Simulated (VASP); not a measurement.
Wanted: the native input for a VASP 6.6.1 run.

- Task: single point
- Functional: LDA
- Potentials or basis: VASP PAW LDA potentials, release 64 (Al, O)
- Cutoff: 520 eV
- k mesh: 6 × 6 × 1
- Occupations: gaussian, width 0.1 eV
- Spin: no spin polarisation
- Dipole correction: yes
- Further INCAR settings: ALGO = Normal; EDIFF = 1e-06; NBANDS = 33

The structure of Al12O lies in POSCAR:

```
Al12O
1.0
    5.6336864727      0.0000000000      0.0000000000
   -2.8168432363      4.8789156023      0.0000000000
    0.0000000000      0.0000000000     20.0321727095
Al O
12 1
Direct
    0.3333333333      0.1666666667      0.1996787896
    0.3333333333      0.6666666667      0.1996787896
    0.8333333333      0.1666666667      0.1996787896
    0.8333333333      0.6666666667      0.1996787896
    0.1666666667      0.3333333333      0.3128097176
    0.1666666667      0.8333333333      0.3128097176
    0.6666666667      0.3333333333      0.3128097176
    0.6666666667      0.8333333333      0.3128097176
    0.0000000000      0.0000000000      0.4259234799
    0.0000000000      0.5000000000      0.4259234799
    0.5000000000      0.0000000000      0.4259234799
    0.5000000000      0.5000000000      0.4259234799
    0.1666666667      0.3333333333      0.4691344936
```

One way to write it, as run:

INCAR

```
ALGO = Normal
DIPOL = 0.5 0.5 0.325
EDIFF = 1E-6
ENCUT = 520
GGA = CA
IDIPOL = 3
ISIF = 2
ISMEAR = 0
LASPH = T
LCHARG = F
LDIPOL = T
LREAL = F
LWAVE = F
NBANDS = 33
NELM = 80
PREC = Accurate
SIGMA = 0.1
```

KPOINTS

```
k-points
0
Gamma
  6 6 1
```

Potentials or basis: VASP PAW LDA potentials, release 64 (Al, O).

Launch:

```console
$ cat potpaw_LDA.64/Al/POTCAR potpaw_LDA.64/O/POTCAR > POTCAR
$ mpirun -np 1 vasp_std > vasp.out
```

Results of the run:

```yaml
Largest_force: 0.520 eV/Å
Band_gap_on_the_k_mesh: zero (bands 21 and 22 overlap by 0.45 eV)
```

Run time: 2.2 min on 1 thread of Intel(R) Xeon(R) 6975P-C (Granite Rapids), on a shared host, peak memory 0.46 GiB.
